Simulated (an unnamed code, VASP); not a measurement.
# Si: VASP beside the unnamed code

```xyz
2
Lattice="0.0000 2.7221 2.7221 2.8310 0.0000 2.7221 2.8310 2.7221 0.0000" Properties=species:S:1:pos:R:3 pbc="T T T"
Si    0.0000    0.0000    0.0000
Si    1.4155    1.3611    1.3611
```

Change from the starting cell: uniaxial_x strain +4.0%.

Alike in both runs: task single point; functional HSE06; k mesh 6 × 6 × 6; no spin polarisation.

|  | VASP | unnamed code |
| --- | --- | --- |
| version | VASP 6.6.1 | unnamed code |
| potentials or method | VASP PAW PBE potentials, release 64 (Si) | plane waves, PAW |
| plane-wave cutoff (eV) | 520 | 420 |
| occupations | gaussian, width 0.01 eV | fixed |
| valence electrons in the cell | 8 | 8 |

```tsv
	VASP	unnamed code	unnamed code less VASP
gap on the k mesh at the Fermi level (eV)	1.16	1.14	-0.011
pressure (GPa)	-4.1	-3.8	+0.31
traceless stress, the component that is largest in VASP (GPa)	-2.95	-2.93	+0.022
```

The unnamed code's warnings: stress exchange threshold loose, stress scf threshold loose.

Time and hardware:

|  | VASP | unnamed code |
| --- | --- | --- |
| wall time | not given | 30 s |
| run on | 1 core | 4 threads |
| processor | Intel Xeon 8259CL | Intel Xeon at 2.7 GHz |
| launch command | `mpirun -np 1 vasp_std > vasp.out` | `dft run input.yaml --threads 4 --pin off --max-ram 4608MiB --backend cpu --events-out ev --progress --plain --runs-dir out` |

Each time is that of a single run on a host shared with other jobs, which can slow it. A run may also have computed things that aren't shown. The unnamed code was a development build.
